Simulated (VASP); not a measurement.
# BaTe (Fm-3m) in VASP: a series of runs

BaTe is run at these levels: PBE; tasks: single point, relaxation of cell and atoms.

Everything below comes from runs of VASP 6.6.1. Logs are shortened: lines on timing, memory, paths and dates and some standing lists are left out, and cuts for length are marked.

## Step 1: The cell of the first run

Symmetry: Fm-3m, No. 225, cubic system. Conventional cell: a = 7.090 Å, b = 7.090 Å, c = 7.090 Å, α = 90.00°, β = 90.00°, γ = 90.00°. Ba (site symmetry m-3m) has 6 Te at 3.54 Å within 4.7 Å. Within 4.7 Å of Te (site symmetry m-3m) lie 6 Ba at 3.54 Å.

## Step 2: Single point, PBE

Contents of INCAR:

```
PREC     = Accurate       # precision mode
ENCUT    = 500            # plane-wave cutoff, eV
EDIFF    = 1E-6           # SCF threshold, eV
ISMEAR   = 0              # smearing method
SIGMA    = 0.1            # smearing width, eV
LREAL    = False          # projectors in reciprocal space
LASPH    = True           # aspherical terms in the spheres
NELM     = 120            # most SCF steps
ALGO     = Normal         # electronic algorithm
ISIF     = 2              # what is computed and relaxed
LWAVE    = False          # write WAVECAR
LCHARG   = False          # write CHGCAR
GGA      = PE             # functional
NBANDS   = 15             # bands
GGA_COMPAT= False
```

Contents of KPOINTS:

```
regular mesh
0
Gamma
  4 4 4
```

Contents of POSCAR:

```
BaTe
1.0
    0.0000000000      3.5449197300      3.5449197300
    3.5449197300      0.0000000000      3.5449197300
    3.5449197300      3.5449197300      0.0000000000
Ba Te
1 1
Direct
    0.0000000000      0.0000000000      0.0000000000
    0.5000000000      0.5000000000      0.5000000000
```

Potentials or basis: VASP PAW PBE potentials, release 64 (Ba_sv, Te).

Run with:

```bash
$ cat potpaw_PBE.64/Ba_sv/POTCAR potpaw_PBE.64/Te/POTCAR > POTCAR
$ mpirun -np 1 vasp_std > vasp.out
```

OUTCAR:

```text
PREC = Accurate
   ENCUT = 500
   EDIFF = 1E-6
   ISMEAR = 0
   LREAL = False
   LASPH = True
   NELM = 120
   ISIF = 2
   GGA = PE

 ion  position               nearest neighbor table
   1  0.000  0.000  0.000-   2 3.54   2 3.54   2 3.54   2 3.54   2 3.54   2 3.54
   2  0.500  0.500  0.500-   1 3.54   1 3.54   1 3.54   1 3.54   1 3.54   1 3.54

  LATTYP: Found a face centered cubic cell.
 ALAT       =     7.0898394600

  Lattice vectors:

 A1 = (   0.0000000000,   3.5449197300,   3.5449197300)
 A2 = (   3.5449197300,   0.0000000000,   3.5449197300)
 A3 = (   3.5449197300,   3.5449197300,   0.0000000000)

Analysis of symmetry for initial positions (statically):
=====================================================================
 Subroutine PRICEL returns:
 Original cell was already a primitive cell.

 Routine SETGRP: Setting up the symmetry group for a
 face centered cubic supercell.

 Subroutine GETGRP returns: Found 48 space group operations
 (whereof 48 operations were pure point group operations)
 out of a pool of 48 trial point group operations.

The static configuration has the point symmetry O_h .

Analysis of symmetry for dynamics (positions and initial velocities):
=====================================================================
 Subroutine PRICEL returns:
 Original cell was already a primitive cell.

 Routine SETGRP: Setting up the symmetry group for a
 face centered cubic supercell.

 Subroutine GETGRP returns: Found 48 space group operations
 (whereof 48 operations were pure point group operations)
 out of a pool of 48 trial point group operations.

The dynamic configuration has the point symmetry O_h .

 Subroutine INISYM returns: Found 48 space group operations
 (whereof 48 operations are pure point group operations),
 and found     1 'primitive' translations

----------------------------------------------------------------------------------------

                                     Primitive cell

  volume of cell :      89.0942

  direct lattice vectors                    reciprocal lattice vectors
     0.000000000  3.544919730  3.544919730    -0.141046917  0.141046917  0.141046917
     3.544919730  0.000000000  3.544919730     0.141046917 -0.141046917  0.141046917
     3.544919730  3.544919730  0.000000000     0.141046917  0.141046917 -0.141046917

  length of vectors
     5.013273560  5.013273560  5.013273560     0.244300427  0.244300427  0.244300427

  position of ions in fractional coordinates (direct lattice)
     0.000000000  0.000000000  0.000000000
     0.500000000  0.500000000  0.500000000

  ion indices of the primitive-cell ions
   primitive index   ion index
                 1           1
                 2           2

----------------------------------------------------------------------------------------

 KPOINTS: regular mesh

Automatic generation of k-mesh.
 Grid dimensions read from file:
 generate k-points for:    4    4    4

 Generating k-lattice:

  Cartesian coordinates                     Fractional coordinates (reciprocal lattice)
    -0.035261729  0.035261729  0.035261729     0.250000000  0.000000000  0.000000000
     0.035261729 -0.035261729  0.035261729     0.000000000  0.250000000  0.000000000
     0.035261729  0.035261729 -0.035261729     0.000000000  0.000000000  0.250000000

  Length of vectors
     0.061075107  0.061075107  0.061075107

  Shift w.r.t. Gamma in fractional coordinates (k-lattice)
     0.000000000  0.000000000  0.000000000

 Subroutine IBZKPT returns following result:
 ===========================================

 Found      8 irreducible k-points:

 Following reciprocal coordinates:
            Coordinates               Weight
  0.000000  0.000000  0.000000      1.000000
  0.250000  0.000000  0.000000      8.000000
  0.500000  0.000000  0.000000      4.000000
  0.250000  0.250000  0.000000      6.000000
  0.500000  0.250000  0.000000     24.000000
 -0.250000  0.250000  0.000000     12.000000
  0.500000  0.500000  0.000000      3.000000
 -0.250000  0.500000  0.250000      6.000000
   k-points           NKPTS =      8   k-points in BZ     NKDIM =      8   number of bands    NBANDS=     15
   number of dos      NEDOS =    301   number of ions     NIONS =      2
   total plane-waves  NPLWV =  64000
   dimension x,y,z NGX =    40 NGY =   40 NGZ =   40
   dimension x,y,z NGXF=    80 NGYF=   80 NGZF=   80
   ions per type =               1   1
   NGX,Y,Z   is equivalent  to a cutoff of  13.26, 13.26, 13.26 a.u.
   NGXF,Y,Z  is equivalent  to a cutoff of  26.53, 26.53, 26.53 a.u.
 SYSTEM =  unknown system
   PREC   = accura    normal or accurate (medium, high low for compatibility)
   ISTART =      0    job   : 0-new  1-cont  2-samecut
   ICHARG =      2    charge: 1-file 2-atom 10-const
   ISPIN  =      1    spin polarized calculation?
   LNONCOLLINEAR =      F non collinear calculations
   LSORBIT =      F    spin-orbit coupling
   LASPH  =      T    aspherical Exc in radial PAW
   ENCUT  =  500.0 eV  36.75 Ry    6.06 a.u.   9.14  9.14  9.14*2*pi/ulx,y,z
   NELM   =    120;   NELMIN=  2; NELMDL= -5     # of ELM steps
   EDIFF  = 0.1E-05   stopping-criterion for ELM
   LREAL  =      F    real-space projection
   EDIFFG = 0.1E-04   stopping-criterion for IOM
   NSW    =      0    number of steps for IOM
   IBRION =     -1    ionic relax: 0-MD 1-quasi-New 2-CG
   NFREE  =      0    steps in history (QN), initial steepest desc. (CG)
   ISIF   =      2    stress and relaxation
   ISYM   =      2    0-nonsym 1-usesym 2-fastsym
   POTIM  = 0.5000    time-step for ionic-motion
   TEBEG  =    0.0;   TEEND  =   0.0 temperature during run
   PSTRESS=    0.0 pullay stress
   NELECT =      16.0000    total number of electrons
   NUPDOWN=      -1.0000    fix difference up-down
   EMIN   =  10.00;   EMAX   =-10.00  energy-range for DOS
   EFERMI =   0.00;   METHOD = LEGACY
   ISMEAR =     0;   SIGMA  =   0.10  broadening in eV -4-tet -1-fermi 0-gaus
   EFERMI_NEDOS =   21; number of points for ismear=-14 and -15
   IALGO  =     38    algorithm
   IMIX   =      4    mixing-type and parameters
     AMIX     =   0.40;   BMIX     =  1.00
     AMIX_MAG =   1.60;   BMIX_MAG =  1.00
  volume/ion in A,a.u.               =      44.55       300.62
  Fermi-wavevector in a.u.,A,eV,Ry     =   0.923631  1.745409 11.607047  0.853094
  Thomas-Fermi vector in A             =   2.049289
   LORBIT       =      0    0 simple, 1 ext, 2 COOP (PROOUT), +10 PAW based schemes
   GGA     = PE    functional components
   LHFCALC =     F    Hartree Fock is set to
   AEXX    =    0.0000 exact exchange contribution
   IVDW    =     0    specifies the selected vdW correction
   LEPSILON=     F    determine dielectric tensor
   LRPA    =     F    only Hartree local field effects (RPA)
 non-spin polarized calculation
 Gauss-broadening in eV      SIGMA  =   0.10
  energy-cutoff  :      500.00
  volume of cell :       89.09
 maximum number of plane-waves:      2276
 NGX is ok and might be reduce to    40

 number of electron      16.0000000 magnetization

 Free energy of the ion-electron system (eV)
  ---------------------------------------------------
  ext. energy  EPLUGINS =         0.00000000
  ---------------------------------------------------
  free energy    TOTEN  =        -8.62087876 eV

  energy without entropy =       -8.62087876  energy(sigma->0) =       -8.62087876

 E-fermi :   2.5789     XC(G=0):  -8.0912

 val. band max:        2.0484437181   @ k =   0.0000   0.0000   0.0000
 cond. band min:       3.6418279171   @ k =   0.5000   0.5000   0.0000
 fundamental gap:      1.5933841990
 Fermi energy:         2.5788696199

 k-point     1 :       0.0000    0.0000    0.0000
  band No.  band energies     occupation
      1     -25.0844      2.00000
      2     -10.2257      2.00000
      3     -10.2257      2.00000
      4     -10.2257      2.00000
      5      -7.4079      2.00000
      6       2.0484      2.00000
      7       2.0484      2.00000
      8       2.0484      2.00000
      9       4.8095      0.00000
     10       4.9882      0.00000
     11       4.9882      0.00000
     12       4.9882      0.00000
     13       5.5651      0.00000
     14       5.5651      0.00000
     15       9.0264      0.00000

 k-point     2 :       0.2500    0.0000    0.0000
  band No.  band energies     occupation
      1     -25.0791      2.00000
      2     -10.4118      2.00000
      3     -10.2311      2.00000
      4     -10.2311      2.00000
      5      -7.0857      2.00000
      6       0.7400      2.00000
      7       1.4233      2.00000
      8       1.4233      2.00000
      9       5.1513      0.00000
     10       5.6709      0.00000
     11       5.6709      0.00000
     12       6.6940      0.00000
     13       7.0122      0.00000
     14       7.0122      0.00000
     15      10.1678      0.00000

 k-point     3 :       0.5000    0.0000    0.0000
  band No.  band energies     occupation
      1     -25.0738      2.00000
      2     -10.5715      2.00000
      3     -10.2364      2.00000
      4     -10.2364      2.00000
      5      -6.7750      2.00000
      6      -0.0880      2.00000
      7       0.9925      2.00000
      8       0.9925      2.00000
      9       6.1831      0.00000
     10       6.7042      0.00000
     11       6.8448      0.00000
     12       6.8448      0.00000
     13       8.9039      0.00000
     14       8.9039      0.00000
     15       9.2562      0.00000
[... 55 lines left out ...]
 k-point     7 :       0.5000    0.5000    0.0000
  band No.  band energies     occupation
      1     -25.0703      2.00000
      2     -10.4025      2.00000
      3     -10.2967      2.00000
      4     -10.2967      2.00000
      5      -7.2116      2.00000
      6       0.9275      2.00000
      7       1.6659      2.00000
      8       1.6659      2.00000
      9       3.6418      0.00000
     10       6.4061      0.00000
     11       6.5239      0.00000
     12       7.4601      0.00000
     13       7.6465      0.00000
     14       7.6465      0.00000
     15       9.6981      0.00000

 k-point     8 :      -0.2500    0.5000    0.2500
  band No.  band energies     occupation
      1     -25.0703      2.00000
      2     -10.3497      2.00000
      3     -10.3497      2.00000
      4     -10.3484      2.00000
      5      -7.0433      2.00000
      6       0.8343      2.00000
      7       1.1242      2.00000
      8       1.1242      2.00000
      9       5.5425      0.00000
     10       5.5425      0.00000
     11       6.7519      0.00000
     12       7.0254      0.00000
     13       7.6571      0.00000
     14       9.8804      0.00000
     15      10.0311      0.00000

------------------------ aborting loop because EDIFF is reached ----------------------------------------

  FORCE on cell =-STRESS in cart. coord.  units (eV):
  Direction    XX          YY          ZZ          XY          YZ          ZX
  --------------------------------------------------------------------------------------
  -------------------------------------------------------------------------------------
  Total        0.0230892      0.0230892      0.0230892     -0.0000000      0.0000000     -0.0000000
  in kB        0.4152125      0.4152125      0.4152125     -0.0000000      0.0000000     -0.0000000
  external PRESSURE =       0.4152125 kB  Pullay stress =       0.0000000 kB

 VOLUME and BASIS-vectors are now :
 -----------------------------------------------------------------------------
  energy-cutoff  :      500.00
  volume of cell :       89.09
      direct lattice vectors                 reciprocal lattice vectors
     0.000000000  3.544919730  3.544919730    -0.141046917  0.141046917  0.141046917
     3.544919730  0.000000000  3.544919730     0.141046917 -0.141046917  0.141046917
     3.544919730  3.544919730  0.000000000     0.141046917  0.141046917 -0.141046917

 POSITION                                       TOTAL-FORCE (eV/Angst)
 -----------------------------------------------------------------------------------
      0.00000      0.00000      0.00000         0.000000     -0.000000     -0.000000
      3.54492      3.54492      3.54492         0.000000      0.000000      0.000000
 -----------------------------------------------------------------------------------
    total drift:                                0.000000     -0.000000     -0.000000

  FREE ENERGIE OF THE ION-ELECTRON SYSTEM (eV)
  ---------------------------------------------------
  free  energy   TOTEN  =        -8.6208787578 eV

  energy  without entropy=       -8.6208787578  energy(sigma->0) =       -8.62087876
```

Wall time 12 s (1 thread of Intel Xeon Platinum 8375C at 2.90GHz (Ice Lake), shared host); peak memory 0.22 GiB.

What came out:

| Quantity | Value |
| --- | --- |
| Free energy | -8.6209 eV |
| Pressure | 0.0 GPa |
| Band gap on the k mesh | 1.59 eV (least direct gap 1.98 eV) |

Caveat: spin-orbit coupling is left out, which moves the levels of the heavy elements.

## Step 3: Single point, PBE

This run uses another cell than the first one, of 44.11 Å³/atom.

Contents of INCAR:

```
ALGO = Normal ; EDIFF = 1E-6
ENCUT = 500 ; GGA = PE
GGA_COMPAT = False ; ISIF = 2
ISMEAR = 0 ; LASPH = True
LCHARG = False ; LREAL = False
LWAVE = False ; NBANDS = 15
NELM = 120 ; PREC = Accurate
SIGMA = 0.02
```

Contents of KPOINTS:

```
k-points
0
Gamma
  8 8 8
```

Contents of POSCAR:

```
BaTe
1.0
    0.0000000000      3.5332888794      3.5332888794
    3.5332888794      0.0000000000      3.5332888794
    3.5332888794      3.5332888794      0.0000000000
Ba Te
1 1
Direct
    0.0000000000      0.0000000000      0.0000000000
    0.5000000000      0.5000000000      0.5000000000
```

Potentials or basis: VASP PAW PBE potentials, release 64 (Ba_sv, Te).

Run with:

```bash
$ cat potpaw_PBE.64/Ba_sv/POTCAR potpaw_PBE.64/Te/POTCAR > POTCAR
$ mpirun -np 1 vasp_std > vasp.out
```

Wall time 23 s (1 thread of Intel Xeon Platinum 8375C at 2.90GHz (Ice Lake), shared host); peak memory 0.22 GiB.

It converged, with:

```yaml
Free_energy: -8.6287 eV
Pressure: 0.3 GPa
Band_gap_on_the_k_mesh: 1.58 eV (least direct gap 1.96 eV)
```

Levels at points of the mesh, in eV from the valence-band top:
| k point | band 6 | band 7 | band 8 | band 9 | band 10 | band 11 |
| --- | --- | --- | --- | --- | --- | --- |
| (0.00, 0.00, 0.00) | 0.00 | 0.00 | 0.00 | 2.80 | 2.94 | 2.94 |
| (0.50, 0.00, 0.00) | -2.16 | -1.07 | -1.07 | 4.15 | 4.69 | 4.83 |
| (0.50, 0.50, 0.00) | -1.12 | -0.38 | -0.38 | 1.58 | 4.38 | 4.52 |

Caveat: spin-orbit coupling is left out, which moves the levels of the heavy elements. A k mesh can miss the band edges.

## Step 4: Relaxation of cell and atoms, PBE

Contents of INCAR:

```
PREC = Accurate ; ENCUT = 500
EDIFF = 1E-7 ; ISMEAR = 0
SIGMA = 0.02 ; LREAL = False
LASPH = True ; NELM = 120
ALGO = Normal ; ISIF = 3
LWAVE = False ; LCHARG = False
GGA = PE ; IBRION = 2
NSW = 100 ; EDIFFG = -0.01
GGA_COMPAT = False ; NELMIN = 4
```

Contents of KPOINTS:

```
regular mesh
0
Gamma
  8 8 8
```

Contents of POSCAR:

```
BaTe
1.0
    0.0000000000      3.5449197300      3.5449197300
    3.5449197300      0.0000000000      3.5449197300
    3.5449197300      3.5449197300      0.0000000000
Ba Te
1 1
Direct
    0.0000000000      0.0000000000      0.0000000000
    0.5000000000      0.5000000000      0.5000000000
```

Run with:

```bash
$ cat potpaw_PBE.64/Ba_sv/POTCAR potpaw_PBE.64/Te/POTCAR > POTCAR
$ mpirun -np 1 vasp_std > vasp.out
```

Run time: 24 s. Hardware: 1 thread of Intel Xeon Platinum 8375C at 2.90GHz (Ice Lake), shared host; peak memory 0.24 GiB.

It converged, with:

```
Free energy             : -8.6294 eV
Pressure after relaxing : 0.0 GPa
Band gap on the k mesh  : 1.60 eV (least direct gap 1.98 eV)
```

Final structure:
```
Ba Te
1.0
     0.00000    3.54492    3.54492
     3.54492    0.00000    3.54492
     3.54492    3.54492    0.00000
Ba Te
1 1
Direct
  0.00000 0.00000 0.00000
  0.50000 0.50000 0.50000
```

Levels at points of the mesh, in eV from the valence-band top:
| k point | band 4 | band 5 | band 6 | band 7 | band 8 | band 9 | band 10 | band 11 | band 12 |
| --- | --- | --- | --- | --- | --- | --- | --- | --- | --- |
| (0.00, 0.00, 0.00) | -12.26 | -9.46 | 0.00 | 0.00 | 0.00 | 2.76 | 2.95 | 2.95 | 2.95 |
| (0.50, 0.00, 0.00) | -12.27 | -8.83 | -2.13 | -1.05 | -1.05 | 4.14 | 4.66 | 4.80 | 4.80 |
| (0.50, 0.50, 0.00) | -12.33 | -9.26 | -1.12 | -0.38 | -0.38 | 1.60 | 4.37 | 4.48 | 5.42 |

Caveat: the relaxation stopped at its first step, so nothing moved; spin-orbit coupling is left out, which moves the levels of the heavy elements.

## Step 5: Overview

```tsv
task	cell	k mesh	smearing	gap on the mesh (eV)	pressure (GPa)
single point	a = 5.013 Å, angles 60.0°, 2 atoms	4 × 4 × 4	gaussian 0.1 eV	1.59	0.0
single point	a = 4.997 Å, angles 60.0°, 2 atoms	8 × 8 × 8	gaussian 0.02 eV	1.58	0.3
relaxation of cell and atoms	relaxed from a = 5.013 Å, angles 60.0°, 2 atoms	8 × 8 × 8	gaussian 0.02 eV	1.60	0.0
```

Alike in all rows: level PBE; potentials or basis VASP PAW PBE potentials, release 64 (Ba_sv, Te); no spin polarisation; cutoff (eV) 500.

Caveats: spin-orbit coupling is left out, which moves the levels of the heavy elements; the relaxation stopped at its first step, so nothing moved (at least some runs).

Total energies depend on the potentials used, so only differences within one code and one set of settings carry meaning.
